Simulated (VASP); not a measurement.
A run of VASP 6.6.1:

The input INCAR:

```
SYSTEM = Na3CdP2
  ALGO = Normal
  EDIFF = 1E-6
  ENCUT = 400
  GGA = PE
  GGA_COMPAT = .FALSE.
  ISIF = 2
  ISMEAR = 0
  LASPH = .TRUE.
  LCHARG = .FALSE.
  LREAL = .FALSE.
  LWAVE = .FALSE.
  NBANDS = 30
  NELM = 120
  PREC = Accurate
  SIGMA = 0.1
```

KPOINTS

```
k-points
0
G
  3 3 2
  0 0 0
```

POSCAR

```
Na3CdP2
1.0
    2.1945110000      3.8752960000      0.1221920000
   -2.3965120000      3.9919210000      0.0143360000
   -2.1584130000      1.4943160000      7.1475420000
Cd Na P
1 3 2
Direct
    0.9742793091      0.0204921238      0.0081986349
    0.3829227504      0.2350699221      0.2123061244
    0.2160815587      0.5718658618      0.6596540871
    0.7620714370      0.4539708385      0.3636813664
    0.1239935289      0.7962682644      0.2950522964
    0.9086140188      0.1679558041      0.7194505218
```

Potentials or basis: VASP PAW PBE potentials, release 64 (Cd, Na_pv, P).

Run with:

```bash
$ cat potpaw_PBE.64/Cd/POTCAR potpaw_PBE.64/Na_pv/POTCAR potpaw_PBE.64/P/POTCAR > POTCAR
$ mpirun -np 1 vasp_std > vasp.out
```

Hardware: 1 thread of Intel Xeon 8259CL (shared host).

Problem. Estimate the wall time of this run.

Solution. Run time: 42 s on 1 thread of Intel Xeon 8259CL (shared host), peak memory 0.21 GiB. Counts: scf iterations 13, k points 10.
